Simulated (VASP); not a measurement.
A run of VASP 6.6.1:

The input INCAR:

```
PREC     = Accurate       # precision mode
ENCUT    = 520            # plane-wave cutoff, eV
EDIFF    = 1E-7           # SCF threshold, eV
ISMEAR   = 0              # smearing method
SIGMA    = 0.05           # smearing width, eV
LREAL    = False          # projectors in reciprocal space
LASPH    = True           # aspherical terms in the spheres
NELM     = 100            # most SCF steps
ALGO     = Normal         # electronic algorithm
ISIF     = 2              # what is computed and relaxed
LWAVE    = False          # write WAVECAR
LCHARG   = False          # write CHGCAR
LDIPOL   = True         
IDIPOL   = 3            
DIPOL    = 0.5 0.5 0.388
GGA      = PE             # functional
IVDW     = 12             # dispersion correction
NBANDS   = 18             # bands
```

Contents of KPOINTS:

```
Automatic mesh
0
Gamma
  9 9 1
```

Contents of POSCAR:

```
Sb
1.0
    4.0686848921      0.0000000000      0.0000000000
   -2.0343424461      3.5235844766      0.0000000000
    0.0000000000      0.0000000000     20.8000277116
Sb
4
Direct
    0.3333333333      0.6666666667      0.2956733491
    0.6666666667      0.3333333333      0.2163458656
    0.3333333333      1.6666666667      0.5600967399
    0.6666666667      1.3333333333      0.4807692564
```

Potentials or basis: VASP PAW PBE potentials, release 64 (Sb).

Command:

```bash
$ cat potpaw_PBE.64/Sb/POTCAR > POTCAR
$ mpirun -np 1 vasp_std > vasp.out
```

Hardware: 1 thread of AMD EPYC 7R13, with other jobs on the host.

How long does it take, and how much memory?

It took 4.2 min on 1 thread of AMD EPYC 7R13 (shared host), peak memory 0.36 GiB. Counts: scf iterations 19, k points 12.
